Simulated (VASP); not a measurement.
Here is a VASP 6.6.1 calculation.

The input INCAR:

```
PREC = Accurate ; ENCUT = 520
EDIFF = 1E-6 ; ISMEAR = 0
SIGMA = 0.05 ; LREAL = False
LASPH = True ; NELM = 100
ALGO = Normal ; ISIF = 2
LWAVE = False ; LCHARG = True
GGA = PE ; LELF = True
LVHAR = True ; NBANDS = 40
```

Contents of KPOINTS:

```
regular mesh
0
Gamma
  4 4 4
```

POSCAR

```
Si4O7
1.0
    5.0799801732      0.0000000000      0.0000000000
    0.0000000000      5.0799801732      0.0000000000
    0.0000000000      0.0000000000      7.0914769300
Si O
4 7
Direct
    0.2944292339      0.2944292339      0.0000000000
    0.2055707661      0.7944292339      0.2500000000
    0.7055707661      0.7055707661      0.5000000000
    0.7944292339      0.2055707661      0.7500000000
    0.4053663613      0.7409644515      0.4248320116
    0.7590355485      0.9053663613      0.6748320116
    0.5946336387      0.2590355485      0.9248320116
    0.7409644515      0.4053663613      0.5751679884
    0.9539381301      0.6914696168      0.3034095680
    0.2590355485      0.5946336387      0.0751679884
    0.0946336387      0.2409644515      0.8251679884
```

Potentials or basis: VASP PAW PBE potentials, release 64 (Si, O).

Launch:

```console
$ cat potpaw_PBE.64/Si/POTCAR potpaw_PBE.64/O/POTCAR > POTCAR
$ mpirun -np 1 vasp_std > vasp.out
```

(1) Predict the pressure.

(2) Predict the largest force.

(3) Predict the band gap on the k mesh.

Results:

(1) 2.5 GPa.

(2) 14.484 eV/Å.

(3) 2.63 eV.

Caveat: the cell differs from its parent crystal (atoms taken out, atom 9 moved 0.000 of the way to it and -0.450 Å across, host rigid).

The PBE single point behind this (11 atoms in its input) needed 4 min of wall time on one MPI rank of Intel Xeon 8481C. The machine was shared with other jobs.
